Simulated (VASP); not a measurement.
# AlGa2Sb3 (R-3m) in VASP: single point with PBE

Aim: the single point of AlGa2Sb3 with PBE.

All numbers are computed with VASP 6.6.1; they aren't measurements. Logs are shortened: lines on timing, memory, paths and dates and some standing lists are left out, and cuts for length are marked.

## (1) The cell of the first run

Symmetry: R-3m, No. 166, trigonal system. Conventional cell: a = 6.659 Å, b = 6.659 Å, c = 12.286 Å, α = 90.00°, β = 90.00°, γ = 120.00°. Within 3.7 Å of Al (site symmetry -3m) lie 6 Sb at 2.81 Å. Ga (site symmetry 3m) has 4 Ga at 2.97 to 4.01 Å and 9 Sb at 3.24 to 3.65 Å and 3 Al at 3.89 Å within 4.1 Å. Sb (site symmetry 2/m) has 2 Al at 2.81 Å and 6 Ga at 3.24 to 3.65 Å and 4 Sb at 3.33 Å within 3.7 Å.

## (2) Single point, PBE

The input, INCAR:

```
SYSTEM = AlGa2Sb3
PREC = Accurate ; ENCUT = 500
EDIFF = 1E-6 ; ISMEAR = 0
SIGMA = 0.1 ; LREAL = .FALSE.
LASPH = .TRUE. ; NELM = 120
ALGO = Normal ; ISIF = 2
LWAVE = .FALSE. ; LCHARG = .TRUE.
GGA = PE ; LELF = .TRUE.
LVHAR = .TRUE. ; NBANDS = 31
GGA_COMPAT = .FALSE.
```

The input, KPOINTS:

```
Automatic mesh
0
G
  6 6 6
  0 0 0
```

The input, POSCAR:

```
AlGa2Sb3
1.0
    3.3293463781      1.9221990276      4.0952041681
   -3.3293463781      1.9221990276      4.0952041681
    0.0000000000     -3.8443980553      4.0952041680
Al Ga Sb
1 2 3
Direct
    0.5000000000      0.5000000000      0.5000000000
    0.1208037651      0.1208037651      0.1208037651
    0.8791962349      0.8791962349      0.8791962349
    0.5000000000      0.5000000000      0.0000000000
    0.0000000000      0.5000000000      0.5000000000
    0.5000000000      0.0000000000      0.5000000000
```

Potentials or basis: VASP PAW PBE potentials, release 64 (Al, Ga_d, Sb).

Launch:

```console
cat potpaw_PBE.64/Al/POTCAR potpaw_PBE.64/Ga_d/POTCAR potpaw_PBE.64/Sb/POTCAR > POTCAR
mpirun -np 1 vasp_std > vasp.out
```

OUTCAR:

```text
SYSTEM = AlGa2Sb3
   PREC = Accurate
   ENCUT = 500
   EDIFF = 1E-6
   ISMEAR = 0
   LREAL = .FALSE.
   LASPH = .TRUE.
   NELM = 120
   ISIF = 2
   GGA = PE

 ion  position               nearest neighbor table
   1  0.500  0.500  0.500-   4 2.81   4 2.81   6 2.81   5 2.81   6 2.81   5 2.81
   2  0.121  0.121  0.121-   5 3.24   6 3.24   4 3.24
   3  0.879  0.879  0.879-   5 3.24   6 3.24   4 3.24
   4  0.500  0.500  0.000-   1 2.81   1 2.81   3 3.24   2 3.24   5 3.33   6 3.33   6 3.33   5 3.33

   5  0.000  0.500  0.500-   1 2.81   1 2.81   3 3.24   2 3.24   6 3.33   6 3.33   4 3.33   4 3.33

   6  0.500  0.000  0.500-   1 2.81   1 2.81   3 3.24   2 3.24   5 3.33   5 3.33   4 3.33   4 3.33

  LATTYP: Found a trigonal (rhomboedric) cell.
 ALAT       =     5.6169469986
 COS(alpha) =     0.2973366450

  Lattice vectors:

 A1 = (   3.3293463781,   1.9221990276,   4.0952041681)
 A2 = (  -3.3293463781,   1.9221990276,   4.0952041681)
 A3 = (   0.0000000000,  -3.8443980553,   4.0952041680)

Analysis of symmetry for initial positions (statically):
=====================================================================
 Subroutine PRICEL returns:
 Original cell was already a primitive cell.

 Routine SETGRP: Setting up the symmetry group for a
 trigonal (rhombohedral) supercell.

 Subroutine GETGRP returns: Found 12 space group operations
 (whereof 12 operations were pure point group operations)
 out of a pool of 12 trial point group operations.

The static configuration has the point symmetry D_3d.

Analysis of symmetry for dynamics (positions and initial velocities):
=====================================================================
 Subroutine PRICEL returns:
 Original cell was already a primitive cell.

 Routine SETGRP: Setting up the symmetry group for a
 trigonal (rhombohedral) supercell.

 Subroutine GETGRP returns: Found 12 space group operations
 (whereof 12 operations were pure point group operations)
 out of a pool of 12 trial point group operations.

The dynamic configuration has the point symmetry D_3d.

 Subroutine INISYM returns: Found 12 space group operations
 (whereof 12 operations are pure point group operations),
 and found     1 'primitive' translations

----------------------------------------------------------------------------------------

                                     Primitive cell

  volume of cell :     157.2476

  direct lattice vectors                    reciprocal lattice vectors
     3.329346378  1.922199028  4.095204168     0.150179628  0.086706249  0.081396023
    -3.329346378  1.922199028  4.095204168    -0.150179628  0.086706249  0.081396023
     0.000000000 -3.844398055  4.095204168     0.000000000 -0.173412497  0.081396023

  length of vectors
     5.616946999  5.616946999  5.616946999     0.191565150  0.191565150  0.191565150

  position of ions in fractional coordinates (direct lattice)
     0.500000000  0.500000000  0.500000000
     0.120803765  0.120803765  0.120803765
     0.879196235  0.879196235  0.879196235
     0.500000000  0.500000000  1.000000000
     0.000000000  0.500000000  0.500000000
     0.500000000  0.000000000  0.500000000

  ion indices of the primitive-cell ions
   primitive index   ion index
                 1           1
                 2           2
                 3           3
                 4           4
                 5           5
                 6           6

----------------------------------------------------------------------------------------

 KPOINTS: Automatic mesh

Automatic generation of k-mesh.
 Grid dimensions read from file:
 generate k-points for:    6    6    6

 Generating k-lattice:

  Cartesian coordinates                     Fractional coordinates (reciprocal lattice)
     0.025029938  0.014451041  0.013566004     0.166666667  0.000000000  0.000000000
    -0.025029938  0.014451041  0.013566004     0.000000000  0.166666667  0.000000000
     0.000000000 -0.028902083  0.013566004    -0.000000000 -0.000000000  0.166666667

  Length of vectors
     0.031927525  0.031927525  0.031927525

  Shift w.r.t. Gamma in fractional coordinates (k-lattice)
     0.000000000  0.000000000  0.000000000

 Subroutine IBZKPT returns following result:
 ===========================================

 Found     32 irreducible k-points:

 Following reciprocal coordinates:
            Coordinates               Weight
  0.000000  0.000000  0.000000      1.000000
  0.166667  0.000000  0.000000      6.000000
  0.333333  0.000000  0.000000      6.000000
  0.500000 -0.000000  0.000000      3.000000
  0.166667  0.166667  0.000000      6.000000
  0.333333  0.166667  0.000000     12.000000
[... 16 lines left out ...]
  0.500000  0.500000  0.166667      6.000000
 -0.333333  0.500000  0.166667     12.000000
 [... further k-points ...]
   k-points           NKPTS =     32   k-points in BZ     NKDIM =     32   number of bands    NBANDS=     31
   number of dos      NEDOS =    301   number of ions     NIONS =      6
   total plane-waves  NPLWV =  74088
   dimension x,y,z NGX =    42 NGY =   42 NGZ =   42
   dimension x,y,z NGXF=    84 NGYF=   84 NGZF=   84
   ions per type =               1   2   3
   NGX,Y,Z   is equivalent  to a cutoff of  12.43, 12.43, 12.43 a.u.
   NGXF,Y,Z  is equivalent  to a cutoff of  24.86, 24.86, 24.86 a.u.
 SYSTEM =  AlGa2Sb3
   PREC   = accura    normal or accurate (medium, high low for compatibility)
   ISTART =      0    job   : 0-new  1-cont  2-samecut
   ICHARG =      2    charge: 1-file 2-atom 10-const
   ISPIN  =      1    spin polarized calculation?
   LNONCOLLINEAR =      F non collinear calculations
   LSORBIT =      F    spin-orbit coupling
   LASPH  =      T    aspherical Exc in radial PAW
   ENCUT  =  500.0 eV  36.75 Ry    6.06 a.u.  10.24 10.24 10.24*2*pi/ulx,y,z
   NELM   =    120;   NELMIN=  2; NELMDL= -5     # of ELM steps
   EDIFF  = 0.1E-05   stopping-criterion for ELM
   LREAL  =      F    real-space projection
   EDIFFG = 0.1E-04   stopping-criterion for IOM
   NSW    =      0    number of steps for IOM
   IBRION =     -1    ionic relax: 0-MD 1-quasi-New 2-CG
   NFREE  =      0    steps in history (QN), initial steepest desc. (CG)
   ISIF   =      2    stress and relaxation
   ISYM   =      2    0-nonsym 1-usesym 2-fastsym
   POTIM  = 0.5000    time-step for ionic-motion
   TEBEG  =    0.0;   TEEND  =   0.0 temperature during run
   PSTRESS=    0.0 pullay stress
   NELECT =      44.0000    total number of electrons
   NUPDOWN=      -1.0000    fix difference up-down
   EMIN   =  10.00;   EMAX   =-10.00  energy-range for DOS
   EFERMI =   0.00;   METHOD = LEGACY
   ISMEAR =     0;   SIGMA  =   0.10  broadening in eV -4-tet -1-fermi 0-gaus
   EFERMI_NEDOS =   21; number of points for ismear=-14 and -15
   IALGO  =     38    algorithm
   IMIX   =      4    mixing-type and parameters
     AMIX     =   0.40;   BMIX     =  1.00
     AMIX_MAG =   1.60;   BMIX_MAG =  1.00
  volume/ion in A,a.u.               =      26.21       176.86
  Fermi-wavevector in a.u.,A,eV,Ry     =   1.070774  2.023469 15.599844  1.146556
  Thomas-Fermi vector in A             =   2.206494
   LORBIT       =      0    0 simple, 1 ext, 2 COOP (PROOUT), +10 PAW based schemes
   GGA     = PE    functional components
   LHFCALC =     F    Hartree Fock is set to
   AEXX    =    0.0000 exact exchange contribution
   IVDW    =     0    specifies the selected vdW correction
   LEPSILON=     F    determine dielectric tensor
   LRPA    =     F    only Hartree local field effects (RPA)
 non-spin polarized calculation
 Gauss-broadening in eV      SIGMA  =   0.10
  energy-cutoff  :      500.00
  volume of cell :      157.25
 maximum number of plane-waves:      4006
 NGX is ok and might be reduce to    42

 number of electron      43.9999991 magnetization

 Free energy of the ion-electron system (eV)
  ---------------------------------------------------
  ext. energy  EPLUGINS =         0.00000000
  ---------------------------------------------------
  free energy    TOTEN  =       -20.80246919 eV

  energy without entropy =      -20.78961848  energy(sigma->0) =      -20.79604384

 E-fermi :   5.9595     XC(G=0):  -9.6881

 val. band max:        5.9522940053   @ k =  -0.3333   0.3333   0.0000
 cond. band min:       6.0032907470   @ k =  -0.1667   0.5000   0.1667
 fundamental gap:      0.0509967418
 Fermi energy:         5.9595182711

 k-point     1 :       0.0000    0.0000    0.0000
  band No.  band energies     occupation
      1      -8.9270      2.00000
      2      -8.8929      2.00000
      3      -8.8929      2.00000
      4      -8.8789      2.00000
      5      -8.8789      2.00000
      6      -8.8678      2.00000
[... 23 lines left out ...]
     30      11.7585      0.00000
     31      11.7585      0.00000

 k-point     2 :       0.1667    0.0000    0.0000
  band No.  band energies     occupation
      1      -8.9270      2.00000
      2      -8.8934      2.00000
      3      -8.8921      2.00000
      4      -8.8798      2.00000
      5      -8.8781      2.00000
      6      -8.8686      2.00000
[... 23 lines left out ...]
     30      11.2143      0.00000
     31      11.5113      0.00000

 k-point     3 :       0.3333    0.0000    0.0000
  band No.  band energies     occupation
      1      -8.9268      2.00000
      2      -8.8942      2.00000
      3      -8.8905      2.00000
      4      -8.8814      2.00000
      5      -8.8763      2.00000
      6      -8.8708      2.00000
[... 23 lines left out ...]
     30      10.6000      0.00000
     31      10.6856      0.00000

 k-point     4 :       0.5000   -0.0000    0.0000
  band No.  band energies     occupation
      1      -8.9267      2.00000
      2      -8.8946      2.00000
      3      -8.8897      2.00000
      4      -8.8823      2.00000
      5      -8.8747      2.00000
      6      -8.8728      2.00000
[... 635 lines left out ...]
     30      10.1695      0.00000
     31      10.6521      0.00000

 k-point    23 :       0.5000    0.5000    0.1667
  band No.  band energies     occupation
      1      -8.9275      2.00000
      2      -8.8929      2.00000
      3      -8.8892      2.00000
      4      -8.8814      2.00000
      5      -8.8761      2.00000
      6      -8.8722      2.00000
[... 23 lines left out ...]
     30       9.4484      0.00000
     31      10.1074      0.00000

 k-point    24 :      -0.3333    0.5000    0.1667
  band No.  band energies     occupation
      1      -8.9276      2.00000
      2      -8.8924      2.00000
      3      -8.8895      2.00000
      4      -8.8820      2.00000
      5      -8.8764      2.00000
      6      -8.8715      2.00000
[... 23 lines left out ...]
     30       9.8401      0.00000
     31       9.9157      0.00000

 [... further k-points ...]

------------------------ aborting loop because EDIFF is reached ----------------------------------------

  FORCE on cell =-STRESS in cart. coord.  units (eV):
  Direction    XX          YY          ZZ          XY          YZ          ZX
  --------------------------------------------------------------------------------------
  -------------------------------------------------------------------------------------
  Total       -0.0103492     -0.0103492      0.0913884      0.0000000     -0.0000000      0.0000000
  in kB       -0.1054472     -0.1054472      0.9311459      0.0000000     -0.0000000      0.0000000
  external PRESSURE =       0.2400838 kB  Pullay stress =       0.0000000 kB

 VOLUME and BASIS-vectors are now :
 -----------------------------------------------------------------------------
  energy-cutoff  :      500.00
  volume of cell :      157.25
      direct lattice vectors                 reciprocal lattice vectors
     3.329346378  1.922199028  4.095204168     0.150179628  0.086706249  0.081396023
    -3.329346378  1.922199028  4.095204168    -0.150179628  0.086706249  0.081396023
     0.000000000 -3.844398055  4.095204168     0.000000000 -0.173412497  0.081396023

 POSITION                                       TOTAL-FORCE (eV/Angst)
 -----------------------------------------------------------------------------------
      0.00000     -0.00000      6.14281        -0.000000      0.000000      0.000000
      0.00000     -0.00000      1.48415        -0.000000      0.000000     -0.004931
      0.00000     -0.00000     10.80146        -0.000000     -0.000000      0.004931
      0.00000      1.92220      4.09520         0.000000      0.000000      0.000000
     -1.66467     -0.96110      4.09520         0.000000      0.000000      0.000000
      1.66467     -0.96110      4.09520        -0.000000     -0.000000     -0.000000
 -----------------------------------------------------------------------------------
    total drift:                                0.000000      0.000000     -0.000000

  FREE ENERGIE OF THE ION-ELECTRON SYSTEM (eV)
  ---------------------------------------------------
  free  energy   TOTEN  =       -20.8024691930 eV

  energy  without entropy=      -20.7896184817  energy(sigma->0) =      -20.79604384
```

It took 2.1 min on 1 thread of Intel Xeon (Emerald Rapids), shared host; peak memory 0.34 GiB.

What came out:

| Quantity | Value |
| --- | --- |
| Free energy | -20.8025 eV |
| Pressure | 0.0 GPa |
| Largest force | 0.005 eV/Å |
| Band gap on the k mesh | zero (bands 22 and 23 overlap by 2.34 eV) |

Forces on the atoms (eV/Å):
```
Al   0.000  0.000  0.000
Ga   0.000  0.000 -0.005
Ga   0.000  0.000  0.005
Sb   0.000  0.000  0.000
Sb   0.000  0.000  0.000
Sb   0.000  0.000  0.000
```

Levels at points of the mesh, in eV from the Fermi level:
| k point | band 19 | band 20 | band 21 | band 22 | band 23 | band 24 | band 25 | band 26 |
| --- | --- | --- | --- | --- | --- | --- | --- | --- |
| (0.00, 0.00, 0.00) | -2.10 | -1.63 | -1.63 | -1.60 | -0.03 | 0.39 | 0.39 | 1.72 |
| (0.50, 0.00, 0.00) | -2.76 | -1.66 | -1.62 | -1.26 | 0.34 | 1.41 | 2.44 | 2.45 |
| (0.50, 0.50, 0.00) | -1.69 | -0.94 | -0.75 | -0.25 | -0.07 | 1.72 | 2.02 | 2.20 |
| (0.50, 0.50, 0.50) | -0.79 | -0.55 | -0.55 | 0.42 | 1.55 | 1.55 | 2.88 | 3.13 |

Caveat: spin-orbit coupling is left out, which moves the levels of the heavy elements.

The gap in the log of VASP goes by the Fermi energy; the results here count the filled bands.